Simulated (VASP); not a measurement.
Si:

```xyz
6
Lattice="3.8143 0.0000 0.0000 0.0000 3.8143 0.0000 0.0000 0.0000 6.1035" Properties=species:S:1:pos:R:3 pbc="T T T"
Si    0.0000    0.0000    1.5259
Si    0.0000    0.0000    4.5776
Si    2.5048    0.9033    3.0517
Si    1.3095    2.9110    3.0517
Si    2.9110    2.5048    0.0000
Si    0.9033    1.3095    0.0000
```

The cell was generated, and may not be a known phase.

- Program: VASP 6.6.1
- Task: relaxation of cell and atoms
- Functional: PBE
- Potentials or basis: VASP PAW PBE potentials, release 64 (Si)
- Cutoff: 500 eV
- k mesh: 4 × 4 × 4
- Occupations: gaussian, width 0.1 eV
- Spin: no spin polarisation

At the start: pressure 32.2 GPa; volume 14.80 Å³/atom.

**Question.** Where does the relaxation end?

**Answer.** Over 10 steps the energy falls by 365.9 meV/atom and the volume is 18.05 Å³/atom (+22.0 %); space group P4_2/m (No. 84, to 0.1 Å) before and after.

The path:
```
step  energy change (eV)  largest force (eV/Å)  pressure (GPa)  volume (Å³)
   1              0.0000                2.8839           32.21        88.80
   2             -0.2095                2.5025          -12.52       132.59
   3             -1.9240                1.1320           -0.14       107.35
   4             -1.9266                1.0777            0.38       106.82
   5             -1.9271                1.0378            0.77       106.44
   6             -2.1413                0.4699           -0.56       108.84
   7             -2.1676                0.3491           -1.12       110.05
   8             -2.1891                0.2163            0.22       108.33
   9             -2.1895                0.2211            0.47       108.03
  10             -2.1954                0.0162           -0.22       108.33
```

Final structure:
```
Si
1.0
     3.94786    0.00000    0.00000
     0.00000    3.94786    0.00000
     0.00000    0.00000    6.95040
Si
6
Direct
  0.00000 0.00000 0.25000
  0.00000 0.00000 0.75000
  0.67426 0.24886 0.50000
  0.32574 0.75114 0.50000
  0.75114 0.67426 0.00000
  0.24886 0.32574 0.00000
```

Caveat: the volume moved by over 15 % at a fixed basis, so the end points are rough.

The PBE cell relaxation behind this (6 atoms in its input) took 2.3 min (wall time) on one MPI rank of Intel Xeon 8481C. Launch command: `mpirun -np 1 vasp_std > vasp.out`. The host was shared with other jobs.
